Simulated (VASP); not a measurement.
Write the native input for VASP 6.6.1 that does the following.

```
Task                   : single point
Functional             : PBE
Potentials or basis    : VASP PAW PBE potentials, release 64 (Si, Mo_sv)
Cutoff                 : 500 eV
k mesh                 : 6 × 6 × 4
Occupations            : gaussian, width 0.1 eV
Spin                   : no spin polarisation
Dipole correction      : no
Further INCAR settings : ALGO = Normal; EDIFF = 1e-06; NBANDS = 38
```

The structure of Si4Mo3 lies in POSCAR:

```
Si4Mo3
1.0
    5.2037923748      0.0000000000      0.0000000000
   -2.6018961874      4.5066163926      0.0000000000
    0.0000000000      0.0000000000      4.5223649639
Si Mo
4 3
Direct
    0.0000000000      0.0000000000      0.7488195650
    0.0000000000      0.0000000000      0.2511804350
    0.3333333333      0.6666666667      0.0000000000
    0.6666666667      0.3333333333      0.0000000000
    0.5000000000      0.0000000000      0.5000000000
    0.0000000000      0.5000000000      0.5000000000
    0.5000000000      0.5000000000      0.5000000000
```

The cell was generated, and may not be a known phase.

The input as run:

INCAR

```
SYSTEM = Si4Mo3
  PREC = Accurate
  ENCUT = 500
  EDIFF = 1E-6
  ISMEAR = 0
  SIGMA = 0.1
  LREAL = .False.
  LASPH = .True.
  NELM = 120
  ALGO = Normal
  ISIF = 2
  LWAVE = .False.
  LCHARG = .False.
  GGA = PE
  NBANDS = 38
  GGA_COMPAT = .False.
```

KPOINTS

```
Automatic mesh
0
Gamma
  6 6 4
  0 0 0
```

Potentials or basis: VASP PAW PBE potentials, release 64 (Si, Mo_sv).

Run with:

```sh
$ cat potpaw_PBE.64/Si/POTCAR potpaw_PBE.64/Mo_sv/POTCAR > POTCAR
$ mpirun -np 1 vasp_std > vasp.out
```

Results of the run:

```json
{
 "Pressure": "0.6 GPa",
 "Largest force": "0.118 eV/Å",
 "Band gap on the k mesh": "zero (bands 29 and 30 overlap by 1.68 eV)"
}
```

Caveat: the stress differs along the axes, from -5 to 3 GPa.

It used 86 s of CPU time on 1 thread of Intel Xeon 8481C, on a shared host.
